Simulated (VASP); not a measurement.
A run of VASP 6.6.1 is set up as follows.

The input INCAR:

```
PREC = Accurate
ENCUT = 400
EDIFF = 1E-6
ISMEAR = 0
SIGMA = 0.05
LREAL = False
LASPH = True
NELM = 120
ALGO = Normal
ISIF = 2
LWAVE = False
LCHARG = True
LDIPOL = True
IDIPOL = 3
DIPOL = 0.5 0.5 0.500
GGA = PS
LELF = True
LVHAR = True
LVACPOTAV = True
NBANDS = 19
GGA_COMPAT = False
NELMDL = -8
```

Contents of KPOINTS:

```
regular mesh
0
Gamma
  12 12 1
```

POSCAR

```
TiTe2
1.0
    3.7544240630      0.0000000000      0.0000000000
   -1.8772120310      3.2514266150      0.0000000000
    0.0000000000      0.0000000000     26.9678955750
Te Ti
2 1
Direct
    0.3333333333      0.6666666667      0.4354056423
    0.6666666667      0.3333333333      0.5645943577
    0.0000000000      0.0000000000      0.5000000000
```

Potentials or basis: VASP PAW PBE potentials, release 64 (Te, Ti_sv).

The run is started by

```console
$ cat potpaw_PBE.64/Te/POTCAR potpaw_PBE.64/Ti_sv/POTCAR > POTCAR
$ mpirun -np 1 vasp_std > vasp.out
```

Task: What does it give for the largest force?

Result: 0.275 eV/Å.

Task: Estimate the band gap on the k mesh.

Result: Zero (bands 12 and 13 overlap by 0.56 eV).

Forces on the atoms (eV/Å):
```
Te   0.000  0.000  0.275
Te   0.000  0.000 -0.275
Ti   0.000  0.000  0.000
```

Caveat: the PAW data sets were made with another functional, which shifts forces and pressure a little; spin-orbit coupling is left out, which moves the levels of the heavy elements.

Timing: the PBEsol single point behind this (3 atoms in its input) needed 1.8 min on one MPI rank of Intel Xeon 8481C. The host was shared, so the time is rough.
